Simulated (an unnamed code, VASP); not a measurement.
## Sr3Cl4 in VASP and in the unnamed code

File INCAR:

```
SYSTEM = Sr3Cl4
PREC = Accurate ; ENCUT = 600
EDIFF = 1E-6 ; ISMEAR = 0
SIGMA = 0.1 ; LREAL = .False.
LASPH = .True. ; NELM = 80
ALGO = Normal ; ISIF = 3
LWAVE = .False. ; LCHARG = .False.
GGA = PE ; IBRION = 2
NSW = 100 ; EDIFFG = -0.01
```

The input KPOINTS:

```
Automatic mesh
0
Gamma
  6 6 6
  0 0 0
```

Contents of POSCAR:

```
Sr3Cl4
1.0
    5.9411195091      0.0000000000      0.0000000000
    0.0000000000      5.9411195091      0.0000000000
    0.0000000000      0.0000000000      5.9411195091
Sr Cl
3 4
Direct
    0.5000000000      0.0000000000      0.0000000000
    0.0000000000      0.5000000000      0.0000000000
    0.0000000000      0.0000000000      0.5000000000
    0.0000000000      0.5000000000      0.5000000000
    0.5000000000      0.0000000000      0.5000000000
    0.5000000000      0.5000000000      0.0000000000
    0.0000000000      0.0000000000      0.0000000000
```

Input for the unnamed code:

```yaml
crystal:
  lattice:
    - [5.9411195091, 0.0, 0.0]
    - [0.0, 5.9411195091, 0.0]
    - [0.0, 0.0, 5.9411195091]
  atoms:
    - { symbol: Sr, position: [0.5, 0.0, 0.0] }
    - { symbol: Sr, position: [0.0, 0.5, 0.0] }
    - { symbol: Sr, position: [0.0, 0.0, 0.5] }
    - { symbol: Cl, position: [0.0, 0.5, 0.5] }
    - { symbol: Cl, position: [0.5, 0.0, 0.5] }
    - { symbol: Cl, position: [0.5, 0.5, 0.0] }
    - { symbol: Cl, position: [0.0, 0.0, 0.0] }
basis:
  ecutwfc: 420
kpoints:
  mp_grid: { grid: [6, 6, 6] }
hamiltonian:
  xc: pbe
scf:
  occupations: { method: gaussian, width: 0.1 }
output:
  forces: true
  stress: true
  eigenvalues: true
  write_density: true
  write_potential: true
  elf: true
  volumetric_format: npy
relax:
  adjacent_minimum: "off"
  f_tol: 0.01
  max_steps: 80
  cell: { stress_tol: 0.05 }
```

Alike in both runs: task relaxation of cell and atoms; functional PBE; k mesh 6 × 6 × 6; occupations gaussian, width 0.1 eV; no spin polarisation.

|  | VASP | unnamed code |
| --- | --- | --- |
| version | VASP 6.6.1 | unnamed code |
| potentials or method | VASP PAW PBE potentials, release 64 (Sr_sv, Cl) | scalar-relativistic, plane waves, PAW |
| plane-wave cutoff (eV) | 600 | 420 |
| valence electrons in the cell | 58 | 58 |

|  | VASP | unnamed code | unnamed code less VASP |
| --- | --- | --- | --- |
| gap on the k mesh at the Fermi level, each at its own relaxed structure (eV) | none | none | - |
| relaxed volume (Å³/atom) | 30.63 | 30.42 | -0.213 |
| relaxed length of the cell vector where the two differ most in proportion (Å) | 5.985 | 5.972 | -0.0139 |

A gap of «none» marks a metal or a gap that the smearing closes.

How long it took:

|  | VASP | unnamed code |
| --- | --- | --- |
| wall time | not given | 36 s |
| run on | 1 core | 1 thread |
| processor | virtual AMD Turin | Arm Neoverse V2 |
| launch command | `mpirun -np 1 vasp_std > vasp.out` | `dft run input.yaml --threads 1 --pin off --max-ram 2048MiB --backend cpu --events-out ev --progress --plain --runs-dir out` |

Each run was timed once on a host shared with other jobs, which can slow it. The unnamed code's time covers its whole relaxation, of 4 steps. The unnamed code was a development build.
